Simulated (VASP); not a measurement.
A run of VASP 6.6.1 is set up as follows.

INCAR

```
SYSTEM = ZrS2
ALGO     = Normal         ! electronic algorithm
DIPOL    = 0.5 0.5 0.291
EDIFF    = 1E-6           ! SCF threshold, eV
ENCUT    = 400            ! plane-wave cutoff, eV
GGA      = PE             ! functional
GGA_COMPAT= .FALSE.      
IDIPOL   = 3            
ISIF     = 2              ! what is computed and relaxed
ISMEAR   = 0              ! smearing method
LASPH    = .TRUE.         ! aspherical terms in the spheres
LCHARG   = .FALSE.        ! write CHGCAR
LDIPOL   = .TRUE.       
LMAXMIX  = 4              ! l up to which the mixer works
LNONCOLLINEAR= .TRUE.         ! non-collinear magnetism
LORBIT   = 11             ! projections on sites
LORBMOM  = .TRUE.       
LREAL    = .FALSE.        ! projectors in reciprocal space
LSORBIT  = .TRUE.         ! spin-orbit coupling
LWAVE    = .FALSE.        ! write WAVECAR
MAGMOM   = 0 0 0 0 0 0 0 0 0 ! initial moments
NBANDS   = 37             ! bands
NELM     = 200            ! most SCF steps
NELMDL   = -8           
PREC     = Accurate       ! precision mode
SIGMA    = 0.01           ! smearing width, eV
```

File KPOINTS:

```
k-points
0
G
  6 6 1
  0 0 0
```

Contents of POSCAR:

```
ZrS2
1.0
    3.5777665958      0.0000000000      0.0000000000
   -1.7888832979      3.0984367608      0.0000000000
    0.0000000000      0.0000000000     30.9315500032
Zr S
1 2
Direct
    0.3333333333      0.6666666667      0.2909650502
    0.6666666667      0.3333333333      0.3414957926
    0.6666666667      0.3333333333      0.2404343078
```

Potentials or basis: VASP PAW PBE potentials, release 64 (Zr_sv, S).

The run is started by

```bash
$ cat potpaw_PBE.64/Zr_sv/POTCAR potpaw_PBE.64/S/POTCAR > POTCAR
$ mpirun -np 1 vasp_ncl > vasp.out
```

(1) Predict the net moment.

(2) Estimate the largest force.

## Answers

(1) 0.00 μB per cell.

(2) 0.121 eV/Å.

The PBE single point with spin-orbit coupling behind this (3 atoms in its input) took 5 min of wall time on one MPI rank of Intel Xeon Platinum 8488C (Sapphire Rapids). The host was shared with other jobs, which can slow a run.
